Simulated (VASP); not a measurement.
Here is a VASP 6.6.1 calculation.

INCAR

```
PREC = Accurate
ENCUT = 400
EDIFF = 1E-6
ISMEAR = 1
SIGMA = 0.1
LREAL = F
LASPH = T
NELM = 120
ALGO = Normal
ISIF = 2
LWAVE = F
LCHARG = F
LDIPOL = T
IDIPOL = 3
DIPOL = 0.5 0.5 0.335
GGA = PE
NBANDS = 36
GGA_COMPAT = F
NELMDL = -8
```

The input KPOINTS:

```
regular mesh
0
Gamma
  15 15 1
```

POSCAR

```
Ru
1.0
    2.7197522755      0.0000000000      0.0000000000
   -1.3598761377      2.3553745626      0.0000000000
    0.0000000000      0.0000000000     27.3788252979
Ru
4
Direct
    0.3333333333      0.6666666667      0.2191474592
    0.6666666667      0.3333333333      0.2950283365
    0.3333333333      0.6666666667      0.3731912209
    0.6666666667      0.3333333333      0.4518461022
```

Potentials or basis: VASP PAW PBE potentials, release 64 (Ru_pv).

Launch:

```bash
$ cat potpaw_PBE.64/Ru_pv/POTCAR > POTCAR
$ mpirun -np 1 vasp_std > vasp.out
```

Q: Estimate the largest force.

A: 0.662 eV/Å.

Q: What does it give for the band gap on the k mesh?

A: Zero (bands 28 and 29 overlap by 2.28 eV).

Forces in eV/Å, atoms in the order of the input:
```
Ru   0.000  0.000  0.008
Ru   0.000  0.000 -0.038
Ru   0.000  0.000  0.662
Ru   0.000  0.000 -0.632
```

Cost: the PBE single point behind this (4 atoms in its input) took 6 min of wall time on one MPI rank of Intel Xeon 8481C. The host was shared, so the time is rough.
